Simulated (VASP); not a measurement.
A run of VASP 6.6.1 is set up as follows.

POSCAR

```
Al2O3
1.0
    0.0000000000      0.0000000000     -2.9954281823
   -4.6289548234      0.0000000000      0.0000000000
   -0.3855919368      9.6087998631      0.0000000000
Al O
4 6
Direct
    0.5000000000      0.5087894652      0.9153998761
    0.5000000000      0.3938161748      0.2538001239
    0.0000000000      0.0222507246      0.7538001239
    0.0000000000      0.8803549154      0.4153998761
    0.5000000000      0.2001136341      0.8072010545
    0.0000000000     -0.0486971800      0.5846000000
    0.0000000000      0.2070566703      0.3072010545
    0.0000000000      0.6955489697      0.8619989455
    0.5000000000      0.7024920059      0.3619989455
    0.5000000000      0.4929528200      0.0846000000
```

File INCAR.step1:

```
SYSTEM = Al2O3
PREC = Accurate
ENCUT = 660
ISMEAR = 0
SIGMA = 0.05
LREAL = .FALSE.
LASPH = .TRUE.
NELM = 120
NBANDS = 35
GGA = PE
ALGO = Normal
EDIFF = 1E-5
LWAVE = .TRUE.
LCHARG = .FALSE.
GGA_COMPAT = .FALSE.
```

INCAR.step2

```
SYSTEM = Al2O3
PREC = Accurate
ENCUT = 660
EDIFF = 1E-6
ISMEAR = 0
SIGMA = 0.05
LREAL = .FALSE.
LASPH = .TRUE.
NELM = 120
ALGO = Normal
ISIF = 2
LWAVE = .FALSE.
LCHARG = .TRUE.
METAGGA = R2SCAN
LMIXTAU = .TRUE.
LELF = .TRUE.
LVHAR = .TRUE.
NBANDS = 35
ISTART = 1
GGA_COMPAT = .FALSE.
```

File KPOINTS:

```
regular mesh
0
G
  7 5 3
  0 0 0
```

Potentials or basis: VASP PAW PBE potentials, release 64 (Al, O).

Command:

```bash
$ cat potpaw_PBE.64/Al/POTCAR potpaw_PBE.64/O/POTCAR > POTCAR
$ cp INCAR.step1 INCAR
$ mpirun -np 1 vasp_std > vasp.out
$ cp INCAR.step2 INCAR
$ mpirun -np 1 vasp_std > vasp.out
```

Q: Estimate the band gap on the k mesh.

A: 4.12 eV.

Q: Predict the largest force.

A: 1.830 eV/Å.

Q: Predict the pressure.

A: 1.1 GPa.

Stress tensor (GPa, compression positive):
```
-0.66  1.11  0.00
 1.11  3.56  0.00
 0.00  0.00  0.36
```

Caveat: the cell differs from its parent crystal (the part above a cut slid along it); the PAW data sets were made with another functional, which shifts forces and pressure a little. A k mesh can miss the band edges.

Cost: the r2SCAN single point behind this (10 atoms in its input) took 17 min of wall time on one MPI rank of virtual AMD Turin. The host was shared with other jobs.
